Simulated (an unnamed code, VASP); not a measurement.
Two plane-wave programs on GeSe

File INCAR:

```
PREC = Accurate
ENCUT = 500
EDIFF = 1E-6
ISMEAR = 0
SIGMA = 0.1
LREAL = False
LASPH = True
NELM = 120
ALGO = Normal
ISIF = 2
LWAVE = False
LCHARG = True
GGA = PE
LELF = True
LVHAR = True
NBANDS = 50
GGA_COMPAT = False
```

File KPOINTS:

```
regular mesh
0
Gamma
  2 6 4
```

Contents of POSCAR:

```
GeSe
1.0
   11.2560349400      0.0000000000      0.0000000000
    0.0000000000      3.7871878600      0.0000000000
    0.0000000000      0.0000000000      4.6643635200
Ge Se
4 4
Direct
    0.1290986400      0.2500000000      0.1190017300
    0.8709013600      0.7500000000      0.8809982700
    0.3709013600      0.7500000000      0.6190017300
    0.6290986400      0.2500000000      0.3809982700
    0.8492791900      0.2500000000      0.5154685600
    0.1507208100      0.7500000000      0.4845314400
    0.6507208100      0.7500000000      0.0154685600
    0.3492791900      0.2500000000      0.9845314400
```

Input for the unnamed code:

```yaml
crystal:
  lattice:
    - [11.25603494, 0.0, 0.0]
    - [0.0, 3.78718786, 0.0]
    - [0.0, 0.0, 4.66436352]
  atoms:
    - { symbol: Ge, position: [0.12909864, 0.25, 0.11900173] }
    - { symbol: Ge, position: [0.87090136, 0.75, 0.88099827] }
    - { symbol: Ge, position: [0.37090136, 0.75, 0.61900173] }
    - { symbol: Ge, position: [0.62909864, 0.25, 0.38099827] }
    - { symbol: Se, position: [0.84927919, 0.25, 0.51546856] }
    - { symbol: Se, position: [0.15072081, 0.75, 0.48453144] }
    - { symbol: Se, position: [0.65072081, 0.75, 0.01546856] }
    - { symbol: Se, position: [0.34927919, 0.25, 0.98453144] }
basis:
  ecutwfc: 420
kpoints:
  mp_grid: { grid: [2, 6, 4] }
hamiltonian:
  xc: pbe
scf:
  occupations: { method: gaussian, width: 0.1 }
output:
  forces: true
  stress: true
  eigenvalues: true
```

Alike in both runs: task single point; functional PBE; k mesh 2 × 6 × 4; occupations gaussian, width 0.1 eV; no spin polarisation.

|  | VASP | unnamed code |
| --- | --- | --- |
| version | VASP 6.6.1 | unnamed code |
| potentials or method | VASP PAW PBE potentials, release 64 (Ge_d, Se) | scalar-relativistic, plane waves, PAW |
| plane-wave cutoff (eV) | 500 | 420 |
| valence electrons in the cell | 80 | 120 |

The unnamed code gave:

| Quantity | Value |
| --- | --- |
| gap on the k mesh at the Fermi level (eV) | 0.87 |
| least direct gap on the mesh (eV) | 0.87 |
| pressure (GPa) | 1.5 |
| traceless stress, the component that is largest in VASP (GPa) | 0.39 |
| rms of the force components (eV/Å) | 0.146 |

Problem. Estimate VASP's values.

Solution. gap on the k mesh at the Fermi level (eV): 0.86; least direct gap on the mesh (eV): 0.86; pressure (GPa): 1.5; traceless stress, the component that is largest in VASP (GPa): 0.39; rms of the force components (eV/Å): 0.158.

Atom by atom the forces differ by 0.012 eV/Å (rms over components). The functional is the same, so the differences come from potentials, cutoffs and numerics. VASP's potentials hold 80 valence electrons a cell and the unnamed code's 120, so a difference there can come from the potentials and not from the codes.

Run times:

- unnamed code: 8.2 s of wall time on 4 threads of an Arm Neoverse V1, started by `dft run input.yaml --threads 4 --pin off --max-ram 10240MiB --backend cpu --events-out ev --progress --plain --runs-dir out`.

Each time is that of a single run on a host shared with other jobs, which can slow it. A time includes anything else that the run computed. The unnamed code was a development build.
